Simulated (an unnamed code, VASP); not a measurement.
**ScPd in VASP and in the unnamed code**

INCAR

```
PREC = Accurate
ENCUT = 520
EDIFF = 1E-6
ISMEAR = -1
SIGMA = 0.05
LREAL = False
LASPH = True
NELM = 100
ALGO = Normal
ISIF = 2
LWAVE = False
LCHARG = True
GGA = CA
LELF = True
LVHAR = True
NBANDS = 18
```

Contents of KPOINTS:

```
Automatic mesh
0
Gamma
  9 9 9
```

File POSCAR:

```
ScPd
1.0
    3.2830000000      0.0000000000      0.0000000000
    0.0000000000      3.2830000000      0.0000000000
    0.0000000000      0.0000000000      3.2830000000
Sc Pd
1 1
Direct
    0.4400000000      0.4400000000      0.4400000000
    0.0600000000      0.0600000000      0.0600000000
```

Input for the unnamed code:

```yaml
crystal:
  lattice:
    - [3.283, 0.0, 0.0]
    - [0.0, 3.283, 0.0]
    - [0.0, 0.0, 3.283]
  atoms:
    - { symbol: Sc, position: [0.44, 0.44, 0.44] }
    - { symbol: Pd, position: [0.06, 0.06, 0.06] }
kpoints:
  mp_grid: { grid: [9, 9, 9] }
scf:
  occupations: { method: fermi_dirac, width: 0.05 }
hamiltonian:
  xc: lda
  pseudopotentials: { kind: all_electron, lapw: { basis_error: 0.001 } }
output:
  forces: true
  stress: true
  eigenvalues: true
  populations: true
```

Change from the starting cell: shortest bond scaled by 0.76, LAPW.

Alike in both runs: task single point; functional LDA; k mesh 9 × 9 × 9; occupations fermi-dirac, width 0.05 eV; no spin polarisation.

|  | VASP | unnamed code |
| --- | --- | --- |
| version | VASP 6.6.1 | unnamed code |
| potentials or method | VASP PAW LDA potentials, release 64 (Sc_sv, Pd), cutoff 520 eV | all-electron LAPW, scalar-relativistic |

|  | VASP | unnamed code | unnamed code less VASP |
| --- | --- | --- | --- |
| pressure (GPa) | 12.1 | 11.0 | -1.14 |
| traceless stress, the component that is largest in VASP (GPa) | 9.00 | 8.18 | -0.818 |
| rms of the force components (eV/Å) | 2.542 | 2.388 | -0.1544 |

LDA's correlation is that of Perdew and Zunger in VASP and of Perdew and Wang (1992) in the unnamed code. Atom by atom the forces differ by 0.154 eV/Å (rms over components). The unnamed code ran all-electron here, and VASP with PAW potentials.

How long it took:

|  | VASP | unnamed code |
| --- | --- | --- |
| wall time | not given | 48 s |
| run on | 1 core | 1 thread |
| processor | Intel Xeon Platinum 8259CL (Skylake/Cascade Lake) | Intel Xeon Platinum 8488C (Sapphire Rapids) |
| launch command | `mpirun -np 1 vasp_std > vasp.out` | `dft run input.yaml --threads 1 --pin off --max-ram 2048MiB --backend cpu --events-out ev --progress --plain --runs-dir out` |

Each run was timed once on a shared host, so it is rough. A run may also have computed things that aren't shown. The unnamed code was a development build.
